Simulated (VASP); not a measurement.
# Si2MoN4 in VASP: single point with PBE+D3(BJ)

Aim: the single point of Si2MoN4 with PBE+D3(BJ).

All numbers are computed with VASP 6.6.1; they aren't measurements. Logs are shortened: lines on timing, memory, paths and dates and some standing lists are left out, and cuts for length are marked.

## Step 1: The cell of the first run

The cell holds a slab with vacuum, 7 atoms: a = 2.894 Å, b = 2.894 Å, c = 28.477 Å, α = 90.00°, β = 90.00°, γ = 120.00°.

## Step 2: Single point, PBE+D3(BJ)

Input file INCAR:

```
ALGO = Normal
DIPOL = 0.5 0.5 0.605
EDIFF = 1E-6
ENCUT = 520
GGA = PE
GGA_COMPAT = False
IDIPOL = 3
ISIF = 2
ISMEAR = 0
IVDW = 12
LASPH = True
LCHARG = False
LDIPOL = True
LREAL = False
LWAVE = False
NBANDS = 30
NELM = 120
NELMDL = -8
PREC = Accurate
SIGMA = 0.04
```

Input file KPOINTS:

```
k-points
0
Gamma
  15 15 1
```

Input file POSCAR:

```
Si2MoN4
1.0
    2.8939869314      0.0000000000      0.0000000000
   -1.4469934657      2.5062662008      0.0000000000
    0.0000000000      0.0000000000     28.4769216780
N Si Mo
4 2 1
Direct
    0.6666666667      0.3333333333      0.4833725639
    0.3333333333      0.6666666667      0.5614503308
    0.3333333333      0.6666666667      0.6487757642
    0.6666666667      0.3333333333      0.7278026422
    0.3333333333      0.6666666667      0.5004575921
    0.3333333333      0.6666666667      0.7098723343
    0.0000000000      1.0000000000      0.6051629169
```

Potentials or basis: VASP PAW PBE potentials, release 64 (N, Si, Mo_sv).

Started as:

```sh
cat potpaw_PBE.64/N/POTCAR potpaw_PBE.64/Si/POTCAR potpaw_PBE.64/Mo_sv/POTCAR > POTCAR
mpirun -np 1 vasp_std > vasp.out
```

OUTCAR:

```text
EDIFF = 1E-6
   ENCUT = 520
   GGA = PE
   ISIF = 2
   ISMEAR = 0
   IVDW = 12
   LASPH = True
   LREAL = False
   NELM = 120
   NELMDL = -8
   PREC = Accurate
 IVDW          = 12

 ion  position               nearest neighbor table
   1  0.667  0.333  0.483-   5 1.74   5 1.74   5 1.74
   2  0.333  0.667  0.561-   5 1.74   7 2.08   7 2.08   7 2.08
   3  0.333  0.667  0.649-   6 1.74   7 2.08   7 2.08   7 2.08
   4  0.667  0.333  0.728-   6 1.75   6 1.75   6 1.75
   5  0.333  0.667  0.500-   2 1.74   1 1.74   1 1.74   1 1.74
   6  0.333  0.667  0.710-   3 1.74   4 1.75   4 1.75   4 1.75
   7  0.000  0.000  0.605-   3 2.08   3 2.08   3 2.08   2 2.08   2 2.08   2 2.08

  LATTYP: Found a hexagonal cell.
 ALAT       =     2.8939869314
 C/A-ratio  =     9.8400311933

  Lattice vectors:

 A1 = (   2.8939869314,   0.0000000000,   0.0000000000)
 A2 = (  -1.4469934657,   2.5062662008,   0.0000000000)
 A3 = (   0.0000000000,   0.0000000000,  28.4769216780)

Analysis of symmetry for initial positions (statically):
=====================================================================
 Subroutine PRICEL returns:
 Original cell was already a primitive cell.

 Routine SETGRP: Setting up the symmetry group for a
 hexagonal supercell.

 Subroutine GETGRP returns: Found  6 space group operations
 (whereof  6 operations were pure point group operations)
 out of a pool of 24 trial point group operations.

The static configuration has the point symmetry C_3v.

Analysis of symmetry for dynamics (positions and initial velocities):
=====================================================================
 Subroutine PRICEL returns:
 Original cell was already a primitive cell.

 Routine SETGRP: Setting up the symmetry group for a
 hexagonal supercell.

 Subroutine GETGRP returns: Found  6 space group operations
 (whereof  6 operations were pure point group operations)
 out of a pool of 24 trial point group operations.

The dynamic configuration has the point symmetry C_3v.

 Subroutine INISYM returns: Found  6 space group operations
 (whereof  6 operations are pure point group operations),
 and found     1 'primitive' translations

----------------------------------------------------------------------------------------

                                     Primitive cell

  volume of cell :     206.5460

  direct lattice vectors                    reciprocal lattice vectors
     2.893986931  0.000000000  0.000000000     0.345544062  0.199499957  0.000000000
    -1.446993466  2.506266201  0.000000000     0.000000000  0.398999915  0.000000000
     0.000000000  0.000000000 28.476921678     0.000000000  0.000000000  0.035116155

  length of vectors
     2.893986931  2.893986931 28.476921678     0.398999915  0.398999915  0.035116155

  position of ions in fractional coordinates (direct lattice)
     0.666666667  0.333333333  0.483372564
     0.333333333  0.666666667  0.561450331
     0.333333333  0.666666667  0.648775764
     0.666666667  0.333333333  0.727802642
     0.333333333  0.666666667  0.500457592
     0.333333333  0.666666667  0.709872334
     0.000000000  0.000000000  0.605162917

  ion indices of the primitive-cell ions
   primitive index   ion index
                 1           1
                 2           2
                 3           3
                 4           4
                 5           5
                 6           6
                 7           7

----------------------------------------------------------------------------------------

 KPOINTS: k-points

Automatic generation of k-mesh.
 Grid dimensions read from file:
 generate k-points for:   15   15    1

 Generating k-lattice:

  Cartesian coordinates                     Fractional coordinates (reciprocal lattice)
     0.023036271  0.013299997  0.000000000     0.066666667 -0.000000000  0.000000000
     0.000000000  0.026599994  0.000000000     0.000000000  0.066666667  0.000000000
     0.000000000  0.000000000  0.035116155     0.000000000  0.000000000  1.000000000

  Length of vectors
     0.026599994  0.026599994  0.035116155

  Shift w.r.t. Gamma in fractional coordinates (k-lattice)
     0.000000000  0.000000000  0.000000000

 Subroutine IBZKPT returns following result:
 ===========================================

 Found     27 irreducible k-points:

 Following reciprocal coordinates:
            Coordinates               Weight
  0.000000  0.000000  0.000000      1.000000
  0.066667 -0.000000  0.000000      6.000000
  0.133333  0.000000  0.000000      6.000000
  0.200000 -0.000000  0.000000      6.000000
  0.266667  0.000000  0.000000      6.000000
  0.333333  0.000000  0.000000      6.000000
[... 16 lines left out ...]
  0.333333  0.200000  0.000000     12.000000
  0.400000  0.200000  0.000000      6.000000
 [... further k-points ...]
   k-points           NKPTS =     27   k-points in BZ     NKDIM =     27   number of bands    NBANDS=     30
   number of dos      NEDOS =    301   number of ions     NIONS =      7
   total plane-waves  NPLWV = 124416
   dimension x,y,z NGX =    24 NGY =   24 NGZ =  216
   dimension x,y,z NGXF=    48 NGYF=   48 NGZF=  432
   ions per type =               4   2   1
   NGX,Y,Z   is equivalent  to a cutoff of  13.79, 13.79, 12.61 a.u.
   NGXF,Y,Z  is equivalent  to a cutoff of  27.57, 27.57, 25.22 a.u.
 SYSTEM =  unknown system
   PREC   = accura    normal or accurate (medium, high low for compatibility)
   ISTART =      0    job   : 0-new  1-cont  2-samecut
   ICHARG =      2    charge: 1-file 2-atom 10-const
   ISPIN  =      1    spin polarized calculation?
   LNONCOLLINEAR =      F non collinear calculations
   LSORBIT =      F    spin-orbit coupling
   LASPH  =      T    aspherical Exc in radial PAW
   ENCUT  =  520.0 eV  38.22 Ry    6.18 a.u.   5.38  5.38 52.95*2*pi/ulx,y,z
   NELM   =    120;   NELMIN=  2; NELMDL= -8     # of ELM steps
   EDIFF  = 0.1E-05   stopping-criterion for ELM
   LREAL  =      F    real-space projection
   EDIFFG = 0.1E-04   stopping-criterion for IOM
   NSW    =      0    number of steps for IOM
   IBRION =     -1    ionic relax: 0-MD 1-quasi-New 2-CG
   NFREE  =      0    steps in history (QN), initial steepest desc. (CG)
   ISIF   =      2    stress and relaxation
   ISYM   =      2    0-nonsym 1-usesym 2-fastsym
   POTIM  = 0.5000    time-step for ionic-motion
   TEBEG  =    0.0;   TEEND  =   0.0 temperature during run
   PSTRESS=    0.0 pullay stress
   NELECT =      42.0000    total number of electrons
   NUPDOWN=      -1.0000    fix difference up-down
   EMIN   =  10.00;   EMAX   =-10.00  energy-range for DOS
   EFERMI =   0.00;   METHOD = LEGACY
   ISMEAR =     0;   SIGMA  =   0.04  broadening in eV -4-tet -1-fermi 0-gaus
   EFERMI_NEDOS =   21; number of points for ismear=-14 and -15
   IALGO  =     38    algorithm
   IMIX   =      4    mixing-type and parameters
     AMIX     =   0.40;   BMIX     =  1.00
     AMIX_MAG =   1.60;   BMIX_MAG =  1.00
  volume/ion in A,a.u.               =      29.51       199.12
  Fermi-wavevector in a.u.,A,eV,Ry     =   0.962688  1.819217 12.609453  0.926769
  Thomas-Fermi vector in A             =   2.092169
   LORBIT       =      0    0 simple, 1 ext, 2 COOP (PROOUT), +10 PAW based schemes
   GGA     = PE    functional components
   LHFCALC =     F    Hartree Fock is set to
   AEXX    =    0.0000 exact exchange contribution
   IVDW    =    12    specifies the selected vdW correction
   LEPSILON=     F    determine dielectric tensor
   LRPA    =     F    only Hartree local field effects (RPA)
 non-spin polarized calculation
 Gauss-broadening in eV      SIGMA  =   0.04
  energy-cutoff  :      520.00
  volume of cell :      206.55
 maximum number of plane-waves:      5649
 NGX is ok and might be reduce to    24
   NGX = 11   NGY = 11   NGZ =105

 dipolmoment           0.000000      0.000000     -0.000001 electrons x Angstroem

 number of electron      41.9999996 magnetization

 dipolmoment           0.000000      0.000000      0.008203 electrons x Angstroem

 Free energy of the ion-electron system (eV)
  ---------------------------------------------------
  ext. energy  EPLUGINS =         0.00000000
  ---------------------------------------------------
  free energy    TOTEN  =       -61.71434809 eV

  energy without entropy =      -61.71434809  energy(sigma->0) =      -61.71434809

 E-fermi :  -0.1044     XC(G=0):  -4.3932

 val. band max:       -0.4232493654   @ k =   0.0000   0.0000   0.0000
 cond. band min:       1.3652002100   @ k =   0.3333   0.3333   0.0000
 fundamental gap:      1.7884495754
 Fermi energy:        -0.1043650118

 k-point     1 :       0.0000    0.0000    0.0000
  band No.  band energies     occupation
      1     -61.7843      2.00000
      2     -35.9099      2.00000
      3     -35.4832      2.00000
      4     -35.4832      2.00000
      5     -19.3435      2.00000
      6     -19.1750      2.00000
[... 22 lines left out ...]
     29       4.7975      0.00000
     30       5.0617      0.00000

 k-point     2 :       0.0667   -0.0000    0.0000
  band No.  band energies     occupation
      1     -61.7790      2.00000
      2     -35.9012      2.00000
      3     -35.5265      2.00000
      4     -35.4924      2.00000
      5     -19.2700      2.00000
      6     -19.1035      2.00000
[... 22 lines left out ...]
     29       4.9332      0.00000
     30       5.1779      0.00000

 k-point     3 :       0.1333    0.0000    0.0000
  band No.  band energies     occupation
      1     -61.7637      2.00000
      2     -35.8766      2.00000
      3     -35.6477      2.00000
      4     -35.5185      2.00000
      5     -19.0530      2.00000
      6     -18.8919      2.00000
[... 22 lines left out ...]
     29       5.2663      0.00000
     30       5.4962      0.00000

 k-point     4 :       0.2000   -0.0000    0.0000
  band No.  band energies     occupation
      1     -61.7412      2.00000
      2     -35.8402      2.00000
      3     -35.8228      2.00000
      4     -35.5567      2.00000
      5     -18.7042      2.00000
      6     -18.5507      2.00000
[... 22 lines left out ...]
     29       5.4963      0.00000
     30       5.9103      0.00000

 k-point     5 :       0.2667    0.0000    0.0000
  band No.  band energies     occupation
      1     -61.7152      2.00000
      2     -36.0191      2.00000
      3     -35.7979      2.00000
      4     -35.6002      2.00000
      5     -18.2459      2.00000
      6     -18.1007      2.00000
[... 22 lines left out ...]
     29       5.9610      0.00000
     30       6.6112      0.00000
[... 526 lines left out ...]
     29       6.3721      0.00000
     30       7.5225      0.00000

 k-point    22 :       0.2667    0.2000    0.0000
  band No.  band energies     occupation
      1     -61.6656      2.00000
      2     -36.2491      2.00000
      3     -35.8217      2.00000
      4     -35.7173      2.00000
      5     -17.1125      2.00000
      6     -16.9760      2.00000
[... 22 lines left out ...]
     29       6.8971      0.00000
     30       7.9914      0.00000

 k-point    23 :       0.3333    0.2000    0.0000
  band No.  band energies     occupation
      1     -61.6530      2.00000
      2     -36.3036      2.00000
      3     -35.8796      2.00000
      4     -35.6968      2.00000
      5     -16.6979      2.00000
      6     -16.5584      2.00000
[... 22 lines left out ...]
     29       7.3017      0.00000
     30       7.8964      0.00000

 k-point    24 :       0.4000    0.2000    0.0000
  band No.  band energies     occupation
      1     -61.6486      2.00000
      2     -36.3221      2.00000
      3     -35.9007      2.00000
      4     -35.6895      2.00000
      5     -16.5193      2.00000
      6     -16.3766      2.00000
[... 22 lines left out ...]
     29       7.4892      0.00000
     30       7.7392      0.00000

 [... further k-points ...]

------------------------ aborting loop because EDIFF is reached ----------------------------------------

 vacuum level on the upper side and lower side of the slab       (xc-potential included)        -0.052        -0.254

 Edisp (eV)   -1.85351

 E8    (eV) :    -0.7300

  FORCE on cell =-STRESS in cart. coord.  units (eV):
  Direction    XX          YY          ZZ          XY          YZ          ZX
  --------------------------------------------------------------------------------------
  -------------------------------------------------------------------------------------
  Total       0.26080     0.26080     0.37403    -0.00000     0.00000     0.00000
  in kB       2.02299     2.02299     2.90136    -0.00000     0.00000     0.00000
  external pressure =        2.32 kB  Pullay stress =        0.00 kB

 VOLUME and BASIS-vectors are now :
 -----------------------------------------------------------------------------
  energy-cutoff  :      520.00
  volume of cell :      206.55
      direct lattice vectors                 reciprocal lattice vectors
     2.893986931  0.000000000  0.000000000     0.345544062  0.199499957  0.000000000
    -1.446993466  2.506266201  0.000000000     0.000000000  0.398999915  0.000000000
     0.000000000  0.000000000 28.476921678     0.000000000  0.000000000  0.035116155

 POSITION                                       TOTAL-FORCE (eV/Angst)
 -----------------------------------------------------------------------------------
      1.44699      0.83542     13.76496         0.000000     -0.000000     -0.380790
     -0.00000      1.67084     15.98838         0.000000     -0.000000      0.104077
     -0.00000      1.67084     18.47514         0.000000     -0.000000      0.060492
      1.44699      0.83542     20.72558        -0.000000      0.000000     -0.013892
     -0.00000      1.67084     14.25149        -0.000000      0.000000      0.277094
     -0.00000      1.67084     20.21498         0.000000      0.000000      0.019046
      0.00000      0.00000     17.23318        -0.000000      0.000000     -0.066027
 -----------------------------------------------------------------------------------
    total drift:                               -0.000000      0.000000     -0.000244

  FREE ENERGIE OF THE ION-ELECTRON SYSTEM (eV)
  ---------------------------------------------------
  free  energy   TOTEN  =       -63.5678563842 eV

  energy  without entropy=      -63.5678563842  energy(sigma->0) =      -63.56785638

 vacuum level on the upper side and lower side of the slab         4.820         4.615
```

Wall time 5.6 min (1 thread of Intel Xeon 8481C, shared host); peak memory 0.44 GiB.

What came out:

| Quantity | Value |
| --- | --- |
| Free energy | -63.5679 eV |
| Largest force | 0.381 eV/Å |
| Band gap on the k mesh | 1.79 eV (least direct gap 2.10 eV) |
| Dispersion energy per atom | -0.265 eV |

Forces on the atoms (eV/Å):
```
N    0.000  0.000 -0.381
N    0.000  0.000  0.104
N    0.000  0.000  0.060
N    0.000  0.000 -0.014
Si   0.000  0.000  0.277
Si   0.000  0.000  0.019
Mo   0.000  0.000 -0.066
```
